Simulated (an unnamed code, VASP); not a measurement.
# One calculation of MgO, two programs

The input INCAR:

```
PREC = Accurate
ENCUT = 520
EDIFF = 1E-7
ISMEAR = 0
SIGMA = 0.05
LREAL = False
LASPH = True
NELM = 80
ALGO = Normal
ISIF = 2
LWAVE = False
LCHARG = False
GGA = PS
NBANDS = 36
```

KPOINTS

```
regular mesh
0
Gamma
  9 9 2
```

File POSCAR:

```
MgO
1.0
    2.1351500000     -2.1351500000      0.0000000000
    2.1351500000      0.0000000000     -2.1351500000
    9.6953005384      9.6953005384      9.6953005384
Mg O
6 6
Direct
    0.6666666667      0.6666666667      0.0367042086
    0.0000000000      0.0000000000      0.7707883805
    0.3333333333      0.3333333333      0.1835210430
    0.6666666667      0.6666666667      0.4771547117
    0.0000000000      0.0000000000      0.3303378773
    0.3333333333      0.3333333333      0.6239715461
    0.6666666667      0.6666666667      0.2569294602
    0.0000000000      0.0000000000      0.1101126258
    0.3333333333      0.3333333333      0.4037462945
    0.6666666667      0.6666666667      0.6973799633
    1.0000000000      1.0000000000      0.5505631289
    0.3333333333      0.3333333333      0.8441967976
```

Input for the unnamed code:

```yaml
crystal:
  lattice:
    - [2.13515, -2.13515, 0.0]
    - [2.13515, 0.0, -2.13515]
    - [9.6953005384, 9.6953005384, 9.6953005384]
  atoms:
    - { symbol: Mg, position: [0.6666666667, 0.6666666667, 0.0367042086] }
    - { symbol: Mg, position: [0.0, 0.0, 0.7707883805] }
    - { symbol: Mg, position: [0.3333333333, 0.3333333333, 0.183521043] }
    - { symbol: Mg, position: [0.6666666667, 0.6666666667, 0.4771547117] }
    - { symbol: Mg, position: [0.0, 0.0, 0.3303378773] }
    - { symbol: Mg, position: [0.3333333333, 0.3333333333, 0.6239715461] }
    - { symbol: O, position: [0.6666666667, 0.6666666667, 0.2569294602] }
    - { symbol: O, position: [0.0, 0.0, 0.1101126258] }
    - { symbol: O, position: [0.3333333333, 0.3333333333, 0.4037462945] }
    - { symbol: O, position: [0.6666666667, 0.6666666667, 0.6973799633] }
    - { symbol: O, position: [1.0, 1.0, 0.5505631289] }
    - { symbol: O, position: [0.3333333333, 0.3333333333, 0.8441967976] }
basis:
  ecutwfc: 420
kpoints:
  mp_grid: { grid: [9, 9, 2] }
hamiltonian:
  xc: pbesol
scf:
  occupations: { method: gaussian, width: 0.05 }
output:
  forces: true
  stress: true
  eigenvalues: true
```

Alike in both runs: task single point; functional PBEsol; k mesh 9 × 9 × 2; occupations gaussian, width 0.05 eV; no spin polarisation.

```csv
,VASP,unnamed code
version,VASP 6.6.1,unnamed code
potentials or method,"VASP PAW PBE potentials, release 64 (Mg, O)","scalar-relativistic, plane waves, PAW"
plane-wave cutoff (eV),520,420
valence electrons in the cell,48,96
```

|  | VASP | unnamed code | unnamed code less VASP |
| --- | --- | --- | --- |
| gap on the k mesh at the Fermi level (eV) | none | none | - |
| pressure (GPa) | -5.7 | -5.3 | +0.45 |
| traceless stress, the component that is largest in VASP (GPa) | -2.03 | -2.03 | +0.001 |
| rms of the force components (eV/Å) | 0.426 | 0.428 | +0.0026 |

VASP's potentials were made for PBE, not for PBEsol. Atom by atom the forces differ by 0.005 eV/Å (rms over components). A gap of «none» marks a metal or a gap that the smearing closes. With one functional, cell and mesh, what is left measures potentials, basis and numerics. VASP's potentials hold 48 valence electrons a cell and the unnamed code's 96, so a difference there can come from the potentials and not from the codes.

How long it took:

|  | unnamed code | VASP |
| --- | --- | --- |
| wall time | 4 s | not given |
| run on | 2 threads | 1 core |
| processor | Intel Xeon 6975P-C (Granite Rapids) | AMD EPYC 9R45 (Zen 5) |
| launch command | `dft run input.yaml --threads 2 --pin off --max-ram 5120MiB --backend cpu --events-out ev --progress --plain --runs-dir out` | `mpirun -np 1 vasp_std > vasp.out` |

Each time is that of a single run on a host shared with other jobs, which can slow it. A run may also have computed things that aren't shown. The unnamed code was a development build.
